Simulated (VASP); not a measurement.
# BAs (F-43m) in VASP: a series of runs

The runs below take BAs through single point, with PBEsol, PBE, r2SCAN, HSE06.

Program: VASP 6.6.1. These are calculated values, not measurements. Logs are shortened: lines on timing, memory, paths and dates and some standing lists are left out, and cuts for length are marked.

### Step 1. The cell of the first run

Symmetry: F-43m, No. 216, cubic system. Conventional cell: a = 4.784 Å, b = 4.784 Å, c = 4.784 Å, α = 90.00°, β = 90.00°, γ = 90.00°. B (site symmetry -43m) has 4 As at 2.07 Å within 2.7 Å. Within 2.7 Å of As (site symmetry -43m) lie 4 B at 2.07 Å.

### Step 2. Single point, PBEsol

INCAR reads:

```
SYSTEM = BAs
PREC = Accurate
ENCUT = 500
EDIFF = 1E-6
ISMEAR = 0
SIGMA = 0.01
LREAL = .False.
LASPH = .True.
NELM = 120
ALGO = Normal
ISIF = 2
LWAVE = .False.
LCHARG = .False.
GGA = PS
NBANDS = 11
GGA_COMPAT = .False.
```

KPOINTS reads:

```
Automatic mesh
0
Gamma
  6 6 6
  0 0 0
```

POSCAR reads:

```
BAs
1.0
    0.0000000000      2.3918698977      2.3918698977
    2.3918698977      0.0000000000      2.3918698977
    2.3918698977      2.3918698977      0.0000000000
B As
1 1
Direct
    0.0000000000      0.0000000000      0.0000000000
    0.2500000000      0.2500000000      0.2500000000
```

Potentials or basis: VASP PAW PBE potentials, release 64 (B, As).

Command:

```
cat potpaw_PBE.64/B/POTCAR potpaw_PBE.64/As/POTCAR > POTCAR
mpirun -np 1 vasp_std > vasp.out
```

OUTCAR:

```text
SYSTEM = BAs
   PREC = Accurate
   ENCUT = 500
   EDIFF = 1E-6
   ISMEAR = 0
   LREAL = .False.
   LASPH = .True.
   NELM = 120
   ISIF = 2
   GGA = PS

 ion  position               nearest neighbor table
   1  0.000  0.000  0.000-   2 2.07   2 2.07   2 2.07   2 2.07
   2  0.250  0.250  0.250-   1 2.07   1 2.07   1 2.07   1 2.07

  LATTYP: Found a face centered cubic cell.
 ALAT       =     4.7837397954

  Lattice vectors:

 A1 = (   0.0000000000,   2.3918698977,   2.3918698977)
 A2 = (   2.3918698977,   0.0000000000,   2.3918698977)
 A3 = (   2.3918698977,   2.3918698977,   0.0000000000)

Analysis of symmetry for initial positions (statically):
=====================================================================
 Subroutine PRICEL returns:
 Original cell was already a primitive cell.

 Routine SETGRP: Setting up the symmetry group for a
 face centered cubic supercell.

 Subroutine GETGRP returns: Found 24 space group operations
 (whereof 24 operations were pure point group operations)
 out of a pool of 48 trial point group operations.

The static configuration has the point symmetry T_d .

Analysis of symmetry for dynamics (positions and initial velocities):
=====================================================================
 Subroutine PRICEL returns:
 Original cell was already a primitive cell.

 Routine SETGRP: Setting up the symmetry group for a
 face centered cubic supercell.

 Subroutine GETGRP returns: Found 24 space group operations
 (whereof 24 operations were pure point group operations)
 out of a pool of 48 trial point group operations.

The dynamic configuration has the point symmetry T_d .

 Subroutine INISYM returns: Found 24 space group operations
 (whereof 24 operations are pure point group operations),
 and found     1 'primitive' translations

----------------------------------------------------------------------------------------

                                     Primitive cell

  volume of cell :      27.3680

  direct lattice vectors                    reciprocal lattice vectors
     0.000000000  2.391869898  2.391869898    -0.209041470  0.209041470  0.209041470
     2.391869898  0.000000000  2.391869898     0.209041470 -0.209041470  0.209041470
     2.391869898  2.391869898  0.000000000     0.209041470  0.209041470 -0.209041470

  length of vectors
     3.382614849  3.382614849  3.382614849     0.362070447  0.362070447  0.362070447

  position of ions in fractional coordinates (direct lattice)
     0.000000000  0.000000000  0.000000000
     0.250000000  0.250000000  0.250000000

  ion indices of the primitive-cell ions
   primitive index   ion index
                 1           1
                 2           2

----------------------------------------------------------------------------------------

 KPOINTS: Automatic mesh

Automatic generation of k-mesh.
 Grid dimensions read from file:
 generate k-points for:    6    6    6

 Generating k-lattice:

  Cartesian coordinates                     Fractional coordinates (reciprocal lattice)
    -0.034840245  0.034840245  0.034840245     0.166666667  0.000000000  0.000000000
     0.034840245 -0.034840245  0.034840245     0.000000000  0.166666667  0.000000000
     0.034840245  0.034840245 -0.034840245     0.000000000  0.000000000  0.166666667

  Length of vectors
     0.060345075  0.060345075  0.060345075

  Shift w.r.t. Gamma in fractional coordinates (k-lattice)
     0.000000000  0.000000000  0.000000000

 Subroutine IBZKPT returns following result:
 ===========================================

 Found     16 irreducible k-points:

 Following reciprocal coordinates:
            Coordinates               Weight
  0.000000  0.000000  0.000000      1.000000
  0.166667  0.000000  0.000000      8.000000
  0.333333  0.000000  0.000000      8.000000
  0.500000  0.000000  0.000000      4.000000
  0.166667  0.166667  0.000000      6.000000
  0.333333  0.166667  0.000000     24.000000
[... 8 lines left out ...]
 -0.333333  0.333333  0.166667     24.000000
 -0.333333  0.500000  0.166667     12.000000
   k-points           NKPTS =     16   k-points in BZ     NKDIM =     16   number of bands    NBANDS=     11
   number of dos      NEDOS =    301   number of ions     NIONS =      2
   total plane-waves  NPLWV =  21952
   dimension x,y,z NGX =    28 NGY =   28 NGZ =   28
   dimension x,y,z NGXF=    56 NGYF=   56 NGZF=   56
   ions per type =               1   1
   NGX,Y,Z   is equivalent  to a cutoff of  13.76, 13.76, 13.76 a.u.
   NGXF,Y,Z  is equivalent  to a cutoff of  27.52, 27.52, 27.52 a.u.
 SYSTEM =  BAs
   PREC   = accura    normal or accurate (medium, high low for compatibility)
   ISTART =      0    job   : 0-new  1-cont  2-samecut
   ICHARG =      2    charge: 1-file 2-atom 10-const
   ISPIN  =      1    spin polarized calculation?
   LNONCOLLINEAR =      F non collinear calculations
   LSORBIT =      F    spin-orbit coupling
   LASPH  =      T    aspherical Exc in radial PAW
   ENCUT  =  500.0 eV  36.75 Ry    6.06 a.u.   6.17  6.17  6.17*2*pi/ulx,y,z
   NELM   =    120;   NELMIN=  2; NELMDL= -5     # of ELM steps
   EDIFF  = 0.1E-05   stopping-criterion for ELM
   LREAL  =      F    real-space projection
   EDIFFG = 0.1E-04   stopping-criterion for IOM
   NSW    =      0    number of steps for IOM
   IBRION =     -1    ionic relax: 0-MD 1-quasi-New 2-CG
   NFREE  =      0    steps in history (QN), initial steepest desc. (CG)
   ISIF   =      2    stress and relaxation
   ISYM   =      2    0-nonsym 1-usesym 2-fastsym
   POTIM  = 0.5000    time-step for ionic-motion
   TEBEG  =    0.0;   TEEND  =   0.0 temperature during run
   PSTRESS=    0.0 pullay stress
   NELECT =       8.0000    total number of electrons
   NUPDOWN=      -1.0000    fix difference up-down
   EMIN   =  10.00;   EMAX   =-10.00  energy-range for DOS
   EFERMI =   0.00;   METHOD = LEGACY
   ISMEAR =     0;   SIGMA  =   0.01  broadening in eV -4-tet -1-fermi 0-gaus
   EFERMI_NEDOS =   21; number of points for ismear=-14 and -15
   IALGO  =     38    algorithm
   IMIX   =      4    mixing-type and parameters
     AMIX     =   0.40;   BMIX     =  1.00
     AMIX_MAG =   1.60;   BMIX_MAG =  1.00
  volume/ion in A,a.u.               =      13.68        92.34
  Fermi-wavevector in a.u.,A,eV,Ry     =   1.086486  2.053160 16.061008  1.180451
  Thomas-Fermi vector in A             =   2.222623
   LORBIT       =      0    0 simple, 1 ext, 2 COOP (PROOUT), +10 PAW based schemes
   GGA     = PS    functional components
   LHFCALC =     F    Hartree Fock is set to
   AEXX    =    0.0000 exact exchange contribution
   IVDW    =     0    specifies the selected vdW correction
   LEPSILON=     F    determine dielectric tensor
   LRPA    =     F    only Hartree local field effects (RPA)
 non-spin polarized calculation
 Gauss-broadening in eV      SIGMA  =   0.01
  energy-cutoff  :      500.00
  volume of cell :       27.37
 maximum number of plane-waves:       725
 NGX is ok and might be reduce to    28
   NGX = 13   NGY = 13   NGZ = 13

 number of electron       8.0000000 magnetization

 Free energy of the ion-electron system (eV)
  ---------------------------------------------------
  ext. energy  EPLUGINS =         0.00000000
  ---------------------------------------------------
  free energy    TOTEN  =       -12.18382228 eV

  energy without entropy =      -12.18382228  energy(sigma->0) =      -12.18382228

 E-fermi :   6.0896     XC(G=0): -10.7104

 val. band max:        6.0038727313   @ k =   0.0000   0.0000   0.0000
 cond. band min:       7.1872541069   @ k =   0.3333   0.3333   0.0000
 fundamental gap:      1.1833813756
 Fermi energy:         6.0895627930

 k-point     1 :       0.0000    0.0000    0.0000
  band No.  band energies     occupation
      1      -9.3967      2.00000
      2       6.0039      2.00000
      3       6.0039      2.00000
      4       6.0039      2.00000
      5       9.2357      0.00000
      6       9.2357      0.00000
      7       9.2357      0.00000
      8      10.6321      0.00000
      9      15.3268      0.00000
     10      18.9130      0.00000
     11      18.9130      0.00000

 k-point     2 :       0.1667    0.0000    0.0000
  band No.  band energies     occupation
      1      -8.9445      2.00000
      2       3.0334      2.00000
      3       5.3193      2.00000
      4       5.3193      2.00000
      5       9.2445      0.00000
      6      10.1240      0.00000
      7      10.1240      0.00000
      8      12.5925      0.00000
      9      16.7672      0.00000
     10      17.2006      0.00000
     11      17.2006      0.00000

 k-point     3 :       0.3333    0.0000    0.0000
  band No.  band energies     occupation
      1      -7.6798      2.00000
      2      -0.7523      2.00000
      3       4.4857      2.00000
      4       4.4857      2.00000
      5       8.8026      0.00000
      6      10.7776      0.00000
      7      10.7776      0.00000
      8      14.5643      0.00000
      9      17.2820      0.00000
     10      17.9350      0.00000
     11      17.9350      0.00000

 k-point     4 :       0.5000    0.0000    0.0000
  band No.  band energies     occupation
      1      -6.5270      2.00000
      2      -2.8002      2.00000
      3       4.1811      2.00000
      4       4.1811      2.00000
      5       8.6317      0.00000
      6      10.7221      0.00000
      7      10.7221      0.00000
      8      14.6986      0.00000
      9      18.5264      0.00000
     10      20.4675      0.00000
     11      20.4675      0.00000

 k-point     5 :       0.1667    0.1667    0.0000
  band No.  band energies     occupation
      1      -8.7921      2.00000
      2       3.7179      2.00000
      3       4.2833      2.00000
      4       4.2833      2.00000
      5       8.1784      0.00000
      6      11.5710      0.00000
      7      11.5982      0.00000
      8      11.5982      0.00000
      9      15.5779      0.00000
     10      17.5446      0.00000
     11      19.5757      0.00000
[... 99 lines left out ...]
 k-point    13 :       0.5000    0.5000    0.0000
  band No.  band energies     occupation
      1      -5.2239      2.00000
      2      -2.5066      2.00000
      3       1.9141      2.00000
      4       1.9141      2.00000
      5       7.3167      0.00000
      6       7.3438      0.00000
      7      17.3074      0.00000
      8      17.3074      0.00000
      9      18.7435      0.00000
     10      23.1042      0.00000
     11      23.6995      0.00000

 k-point    14 :       0.5000    0.3333    0.1667
  band No.  band energies     occupation
      1      -6.6015      2.00000
      2      -0.7457      2.00000
      3       1.1040      2.00000
      4       2.7711      2.00000
      5       9.7128      0.00000
      6      11.0971      0.00000
      7      11.7929      0.00000
      8      14.9886      0.00000
      9      17.3464      0.00000
     10      19.6089      0.00000
     11      21.9345      0.00000

 k-point    15 :      -0.3333    0.3333    0.1667
  band No.  band energies     occupation
      1      -5.5771      2.00000
      2      -2.0363      2.00000
      3       0.5632      2.00000
      4       2.1177      2.00000
      5      10.2558      0.00000
      6      11.1586      0.00000
      7      13.3911      0.00000
      8      14.8054      0.00000
      9      16.1528      0.00000
     10      20.3601      0.00000
     11      22.1339      0.00000

 k-point    16 :      -0.3333    0.5000    0.1667
  band No.  band energies     occupation
      1      -5.1035      2.00000
      2      -2.1757      2.00000
      3       0.8211      2.00000
      4       1.0151      2.00000
      5       9.6980      0.00000
      6       9.8898      0.00000
      7      14.5871      0.00000
      8      14.7944      0.00000
      9      18.2242      0.00000
     10      21.5342      0.00000
     11      21.7268      0.00000

------------------------ aborting loop because EDIFF is reached ----------------------------------------

  FORCE on cell =-STRESS in cart. coord.  units (eV):
  Direction    XX          YY          ZZ          XY          YZ          ZX
  --------------------------------------------------------------------------------------
  -------------------------------------------------------------------------------------
  Total       -0.0844045     -0.0844045     -0.0844045      0.0000000      0.0000000      0.0000000
  in kB       -4.9412111     -4.9412111     -4.9412111      0.0000000      0.0000000      0.0000000
  external PRESSURE =      -4.9412111 kB  Pullay stress =       0.0000000 kB

 VOLUME and BASIS-vectors are now :
 -----------------------------------------------------------------------------
  energy-cutoff  :      500.00
  volume of cell :       27.37
      direct lattice vectors                 reciprocal lattice vectors
     0.000000000  2.391869898  2.391869898    -0.209041470  0.209041470  0.209041470
     2.391869898  0.000000000  2.391869898     0.209041470 -0.209041470  0.209041470
     2.391869898  2.391869898  0.000000000     0.209041470  0.209041470 -0.209041470

 POSITION                                       TOTAL-FORCE (eV/Angst)
 -----------------------------------------------------------------------------------
      0.00000      0.00000      0.00000        -0.000000     -0.000000     -0.000000
      1.19593      1.19593      1.19593         0.000000      0.000000      0.000000
 -----------------------------------------------------------------------------------
    total drift:                               -0.000000     -0.000000     -0.000000

  FREE ENERGIE OF THE ION-ELECTRON SYSTEM (eV)
  ---------------------------------------------------
  free  energy   TOTEN  =       -12.1838222757 eV

  energy  without entropy=      -12.1838222757  energy(sigma->0) =      -12.18382228
```

It took 4.8 s on 1 thread of Intel Xeon Platinum 8375C at 2.90GHz (Ice Lake), shared host; peak memory 0.15 GiB.

Results:

```yaml
Free_energy: -12.1838 eV
Pressure: -0.5 GPa
Band_gap_on_the_k_mesh: 1.18 eV, indirect (least direct gap 3.23 eV)
```

Caveat: the PAW data sets were made with another functional, which shifts forces and pressure a little.

(Part 1 of 3 ends here.)
